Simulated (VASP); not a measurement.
Here is a VASP 6.6.1 calculation.

The input INCAR:

```
SYSTEM = YMg2CdSe
PREC = Accurate
ENCUT = 600
EDIFF = 1E-6
ISMEAR = 0
SIGMA = 0.2
LREAL = .False.
LASPH = .True.
NELM = 120
ALGO = Normal
ISIF = 2
LWAVE = .False.
LCHARG = .False.
GGA = PE
NBANDS = 24
GGA_COMPAT = .False.
```

File KPOINTS:

```
Automatic mesh
0
Gamma
  3 3 4
  0 0 0
```

File POSCAR:

```
YMg2CdSe
1.0
    4.6336397914     -3.1195427946      0.2465559006
    4.6336397914      3.1195427946      0.2465559006
   -1.7800451246      0.0000000000      5.6354525465
Y Mg Cd Se
1 2 1 1
Direct
    0.5000000000      0.5000000000      0.5000000000
    0.0000000000      0.5000000000      0.0000000000
    0.5000000000      0.0000000000      0.0000000000
    0.5000000000      0.5000000000      0.0000000000
    0.0000000000      0.0000000000      0.0000000000
```

Potentials or basis: VASP PAW PBE potentials, release 64 (Y_sv, Mg, Cd, Se).

Run with:

```console
$ cat potpaw_PBE.64/Y_sv/POTCAR potpaw_PBE.64/Mg/POTCAR potpaw_PBE.64/Cd/POTCAR potpaw_PBE.64/Se/POTCAR > POTCAR
$ mpirun -np 1 vasp_std > vasp.out
```

(1) Predict the pressure.

(2) Estimate the band gap on the k mesh.

Results:

(1) 0.1 GPa.

(2) zero (an odd number of electrons rules out a gap without spin polarisation).

Caveat: the k points lie up to 0.41 Å⁻¹ apart, too coarse for converged energies and pressures of a metal.

Cost: the PBE single point behind this (5 atoms in its input) took 90 s on one MPI rank of Intel Xeon (Emerald Rapids). The host was shared with other jobs.
